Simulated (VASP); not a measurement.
# NaCl (Fm-3m) in VASP: a series of runs

Runs on NaCl. Level: PBE. Tasks: relaxation of cell and atoms, single point.

Everything below comes from runs of VASP 6.6.1. Logs are shortened: lines on timing, memory, paths and dates and some standing lists are left out, and cuts for length are marked.

**1. The cell of the first run**

The structure is cubic, space group Fm-3m (No. 225). Conventional cell: a = 5.719 Å, b = 5.719 Å, c = 5.719 Å, α = 90.00°, β = 90.00°, γ = 90.00°. Na (site symmetry m-3m) has 6 Cl at 2.86 Å within 3.8 Å. Within 3.8 Å of Cl (site symmetry m-3m) lie 6 Na at 2.86 Å.

**2. Relaxation of cell and atoms, PBE**

File INCAR:

```
SYSTEM = NaCl
ALGO = Normal ; EDIFF = 1E-7
EDIFFG = -0.003 ; ENCUT = 500
GGA = PE ; GGA_COMPAT = .False.
IBRION = 2 ; ISIF = 3
ISMEAR = 0 ; LASPH = .True.
LCHARG = .False. ; LREAL = .False.
LWAVE = .False. ; NELM = 120
NELMIN = 4 ; NSW = 50
PREC = Accurate ; SIGMA = 0.02
```

File KPOINTS:

```
k-points
0
Gamma
  8 8 8
  0 0 0
```

File POSCAR:

```
NaCl
1.0
    0.0000000000      2.8593359982      2.8593359982
    2.8593359982      0.0000000000      2.8593359982
    2.8593359982      2.8593359982      0.0000000000
Na Cl
1 1
Direct
    0.0000000000      0.0000000000      0.0000000000
    0.5000000000      0.5000000000      0.5000000000
```

Potentials or basis: VASP PAW PBE potentials, release 64 (Na_pv, Cl).

The run is started by

```bash
> cat potpaw_PBE.64/Na_pv/POTCAR potpaw_PBE.64/Cl/POTCAR > POTCAR
> mpirun -np 1 vasp_std > vasp.out
```

OUTCAR:

```text
SYSTEM = NaCl
   EDIFF = 1E-7
   EDIFFG = -0.003
   ENCUT = 500
   GGA = PE
   IBRION = 2
   ISIF = 3
   ISMEAR = 0
   LASPH = .True.
   LREAL = .False.
   NELM = 120
   NELMIN = 4
   NSW = 50
   PREC = Accurate

 ion  position               nearest neighbor table
   1  0.000  0.000  0.000-
   2  0.500  0.500  0.500-

  LATTYP: Found a face centered cubic cell.
 ALAT       =     5.7186719964

  Lattice vectors:

 A1 = (   0.0000000000,   2.8593359982,   2.8593359982)
 A2 = (   2.8593359982,   0.0000000000,   2.8593359982)
 A3 = (   2.8593359982,   2.8593359982,   0.0000000000)

Analysis of symmetry for initial positions (statically):
=====================================================================
 Subroutine PRICEL returns:
 Original cell was already a primitive cell.

 Routine SETGRP: Setting up the symmetry group for a
 face centered cubic supercell.

 Subroutine GETGRP returns: Found 48 space group operations
 (whereof 48 operations were pure point group operations)
 out of a pool of 48 trial point group operations.

The static configuration has the point symmetry O_h .

Analysis of symmetry for dynamics (positions and initial velocities):
=====================================================================
 Subroutine PRICEL returns:
 Original cell was already a primitive cell.

 Routine SETGRP: Setting up the symmetry group for a
 face centered cubic supercell.

 Subroutine GETGRP returns: Found 48 space group operations
 (whereof 48 operations were pure point group operations)
 out of a pool of 48 trial point group operations.

The dynamic configuration has the point symmetry O_h .

 Subroutine INISYM returns: Found 48 space group operations
 (whereof 48 operations are pure point group operations),
 and found     1 'primitive' translations

----------------------------------------------------------------------------------------

                                     Primitive cell

  volume of cell :      46.7547

  direct lattice vectors                    reciprocal lattice vectors
     0.000000000  2.859335998  2.859335998    -0.174865773  0.174865773  0.174865773
     2.859335998  0.000000000  2.859335998     0.174865773 -0.174865773  0.174865773
     2.859335998  2.859335998  0.000000000     0.174865773  0.174865773 -0.174865773

  length of vectors
     4.043711748  4.043711748  4.043711748     0.302876404  0.302876404  0.302876404

  position of ions in fractional coordinates (direct lattice)
     0.000000000  0.000000000  0.000000000
     0.500000000  0.500000000  0.500000000

  ion indices of the primitive-cell ions
   primitive index   ion index
                 1           1
                 2           2

----------------------------------------------------------------------------------------

 KPOINTS: k-points

Automatic generation of k-mesh.
 Grid dimensions read from file:
 generate k-points for:    8    8    8

 Generating k-lattice:

  Cartesian coordinates                     Fractional coordinates (reciprocal lattice)
    -0.021858222  0.021858222  0.021858222     0.125000000  0.000000000  0.000000000
     0.021858222 -0.021858222  0.021858222     0.000000000  0.125000000  0.000000000
     0.021858222  0.021858222 -0.021858222     0.000000000  0.000000000  0.125000000

  Length of vectors
     0.037859550  0.037859550  0.037859550

  Shift w.r.t. Gamma in fractional coordinates (k-lattice)
     0.000000000  0.000000000  0.000000000

 Subroutine IBZKPT returns following result:
 ===========================================

 Found     29 irreducible k-points:

 Following reciprocal coordinates:
            Coordinates               Weight
  0.000000  0.000000  0.000000      1.000000
  0.125000  0.000000  0.000000      8.000000
  0.250000  0.000000  0.000000      8.000000
  0.375000  0.000000  0.000000      8.000000
  0.500000  0.000000  0.000000      4.000000
  0.125000  0.125000  0.000000      6.000000
[... 16 lines left out ...]
  0.500000  0.250000  0.125000     48.000000
 -0.375000  0.250000  0.125000     24.000000
 [... further k-points ...]
   k-points           NKPTS =     29   k-points in BZ     NKDIM =     29   number of bands    NBANDS=     11
   number of dos      NEDOS =    301   number of ions     NIONS =      2
   total plane-waves  NPLWV =  27000
   dimension x,y,z NGX =    30 NGY =   30 NGZ =   30
   dimension x,y,z NGXF=    60 NGYF=   60 NGZF=   60
   ions per type =               1   1
   NGX,Y,Z   is equivalent  to a cutoff of  12.33, 12.33, 12.33 a.u.
   NGXF,Y,Z  is equivalent  to a cutoff of  24.67, 24.67, 24.67 a.u.
 SYSTEM =  NaCl
   PREC   = accura    normal or accurate (medium, high low for compatibility)
   ISTART =      0    job   : 0-new  1-cont  2-samecut
   ICHARG =      2    charge: 1-file 2-atom 10-const
   ISPIN  =      1    spin polarized calculation?
   LNONCOLLINEAR =      F non collinear calculations
   LSORBIT =      F    spin-orbit coupling
   LASPH  =      T    aspherical Exc in radial PAW
   ENCUT  =  500.0 eV  36.75 Ry    6.06 a.u.   7.37  7.37  7.37*2*pi/ulx,y,z
   NELM   =    120;   NELMIN=  4; NELMDL= -5     # of ELM steps
   EDIFF  = 0.1E-06   stopping-criterion for ELM
   LREAL  =      F    real-space projection
   EDIFFG = -.3E-02   stopping-criterion for IOM
   NSW    =     50    number of steps for IOM
   IBRION =      2    ionic relax: 0-MD 1-quasi-New 2-CG
   NFREE  =      1    steps in history (QN), initial steepest desc. (CG)
   ISIF   =      3    stress and relaxation
   ISYM   =      2    0-nonsym 1-usesym 2-fastsym
   POTIM  = 0.5000    time-step for ionic-motion
   TEBEG  =    0.0;   TEEND  =   0.0 temperature during run
   PSTRESS=    0.0 pullay stress
   NELECT =      14.0000    total number of electrons
   NUPDOWN=      -1.0000    fix difference up-down
   EMIN   =  10.00;   EMAX   =-10.00  energy-range for DOS
   EFERMI =   0.00;   METHOD = LEGACY
   ISMEAR =     0;   SIGMA  =   0.02  broadening in eV -4-tet -1-fermi 0-gaus
   EFERMI_NEDOS =   21; number of points for ismear=-14 and -15
   IALGO  =     38    algorithm
   IMIX   =      4    mixing-type and parameters
     AMIX     =   0.40;   BMIX     =  1.00
     AMIX_MAG =   1.60;   BMIX_MAG =  1.00
  volume/ion in A,a.u.               =      23.38       157.76
  Fermi-wavevector in a.u.,A,eV,Ry     =   1.095239  2.069702 16.320854  1.199549
  Thomas-Fermi vector in A             =   2.231559
   LORBIT       =      0    0 simple, 1 ext, 2 COOP (PROOUT), +10 PAW based schemes
   GGA     = PE    functional components
   LHFCALC =     F    Hartree Fock is set to
   AEXX    =    0.0000 exact exchange contribution
   IVDW    =     0    specifies the selected vdW correction
   LEPSILON=     F    determine dielectric tensor
   LRPA    =     F    only Hartree local field effects (RPA)
 conjugate gradient relaxation of ions
 non-spin polarized calculation
 Gauss-broadening in eV      SIGMA  =   0.02
  energy-cutoff  :      500.00
  volume of cell :       46.75
 maximum number of plane-waves:      1243
 NGX is ok and might be reduce to    30

--------------------------------------- Ionic step        1  -------------------------------------------

 number of electron      13.9999994 magnetization

 Free energy of the ion-electron system (eV)
  ---------------------------------------------------
  ext. energy  EPLUGINS =         0.00000000
  ---------------------------------------------------
  free energy    TOTEN  =        -6.77727634 eV

  energy without entropy =       -6.77727634  energy(sigma->0) =       -6.77727634

------------------------ aborting loop because EDIFF is reached ----------------------------------------

  FORCE on cell =-STRESS in cart. coord.  units (eV):
  Direction    XX          YY          ZZ          XY          YZ          ZX
  --------------------------------------------------------------------------------------
  -------------------------------------------------------------------------------------
  Total       -0.0966742     -0.0966742     -0.0966742     -0.0000000      0.0000000      0.0000000
  in kB       -3.3128028     -3.3128028     -3.3128028     -0.0000000      0.0000000      0.0000000
  external PRESSURE =      -3.3128028 kB  Pullay stress =       0.0000000 kB
[... 57 lines left out ...]
  energy  without entropy=       -6.7777870436  energy(sigma->0) =       -6.77778704

--------------------------------------- Ionic step        3  -------------------------------------------

 number of electron      13.9999992 magnetization

 Free energy of the ion-electron system (eV)
  ---------------------------------------------------
  ext. energy  EPLUGINS =         0.00000000
  ---------------------------------------------------
  free energy    TOTEN  =        -6.77796047 eV

  energy without entropy =       -6.77796047  energy(sigma->0) =       -6.77796047

 E-fermi :  -0.7965     XC(G=0):  -8.0472

 val. band max:       -0.8901387856   @ k =   0.0000   0.0000   0.0000
 cond. band min:       4.1113340463   @ k =   0.0000   0.0000   0.0000
 fundamental gap:      5.0014728319
 Fermi energy:        -0.7965028642

 k-point     1 :       0.0000    0.0000    0.0000
  band No.  band energies     occupation
      1     -21.7639      2.00000
      2     -21.7639      2.00000
      3     -21.7639      2.00000
      4     -13.4877      2.00000
      5      -0.8901      2.00000
      6      -0.8901      2.00000
      7      -0.8901      2.00000
      8       4.1113      0.00000
      9      10.2000      0.00000
     10      10.2000      0.00000
     11      10.2000      0.00000
[... 309 lines left out ...]
 k-point    24 :      -0.3750    0.2500    0.1250
  band No.  band energies     occupation
      1     -21.7844      2.00000
      2     -21.7711      2.00000
      3     -21.7677      2.00000
      4     -13.1482      2.00000
      5      -2.4672      2.00000
      6      -1.6142      2.00000
      7      -1.2798      2.00000
      8       7.3678      0.00000
      9       8.5243      0.00000
     10       9.2621      0.00000
     11      10.7380      0.00000

 [... further k-points ...]

------------------------ aborting loop because EDIFF is reached ----------------------------------------

  FORCE on cell =-STRESS in cart. coord.  units (eV):
  Direction    XX          YY          ZZ          XY          YZ          ZX
  --------------------------------------------------------------------------------------
  -------------------------------------------------------------------------------------
  Total       -0.0032632     -0.0032632     -0.0032632      0.0000000      0.0000000      0.0000000
  in kB       -0.1133528     -0.1133528     -0.1133528      0.0000000      0.0000000      0.0000000
  external PRESSURE =      -0.1133528 kB  Pullay stress =       0.0000000 kB
[... 17 lines left out ...]
  FREE ENERGIE OF THE ION-ELECTRON SYSTEM (eV)
  ---------------------------------------------------
  free  energy   TOTEN  =        -6.7779604723 eV

  energy  without entropy=       -6.7779604723  energy(sigma->0) =       -6.77796047

 reached required accuracy - stopping structural energy minimisation
```

Wall time 37 s (1 thread of Intel Xeon (Emerald Rapids), shared host); peak memory 0.16 GiB.

What came out:

- Free energy: -6.7780 eV
- Relaxed volume: 23.06 Å³/atom
- Relaxed cell: a = 4.025 Å, b = 4.025 Å, c = 4.025 Å, α = 60.00°, β = 60.00°, γ = 60.00°
- Space group after relaxing (to 0.1 Å): Fm-3m (No. 225)
- Energy gained by relaxing: 0.3 meV/atom
- Ionic steps: 3
- Pressure after relaxing: 0.0 GPa
- Band gap on the k mesh: 5.00 eV

Step by step:
```
step  energy change (eV)  largest force (eV/Å)  pressure (GPa)  volume (Å³)
   1              0.0000                0.0000           -0.33        46.75
   2             -0.0005                0.0000           -0.17        46.43
   3             -0.0007                0.0000           -0.01        46.12
```

Final structure:
```cif
data_structure
_symmetry_space_group_name_H-M 'P 1'
_symmetry_Int_Tables_number 1
_cell_length_a 4.0254
_cell_length_b 4.0254
_cell_length_c 4.0254
_cell_angle_alpha 60.000
_cell_angle_beta 60.000
_cell_angle_gamma 60.000
_cell_volume 46.12
loop_
_atom_site_label
_atom_site_type_symbol
_atom_site_fract_x
_atom_site_fract_y
_atom_site_fract_z
_atom_site_occupancy
Na1 Na 0.00000 0.00000 0.00000 1
Cl1 Cl 0.50000 0.50000 0.50000 1
```

Levels at points of the mesh, in eV from the valence-band top:
| k point | band 3 | band 4 | band 5 | band 6 | band 7 | band 8 | band 9 | band 10 | band 11 |
| --- | --- | --- | --- | --- | --- | --- | --- | --- | --- |
| (0.00, 0.00, 0.00) | -20.87 | -12.60 | 0.00 | 0.00 | 0.00 | 5.00 | 11.09 | 11.09 | 11.09 |
| (0.50, 0.00, 0.00) | -20.88 | -12.29 | -1.84 | -0.25 | -0.25 | 7.22 | 10.40 | 10.90 | 10.90 |
| (0.50, 0.50, 0.00) | -20.88 | -12.24 | -1.59 | -0.57 | -0.57 | 7.45 | 8.10 | 11.12 | 14.53 |

(Continued in part 2 of 2.)
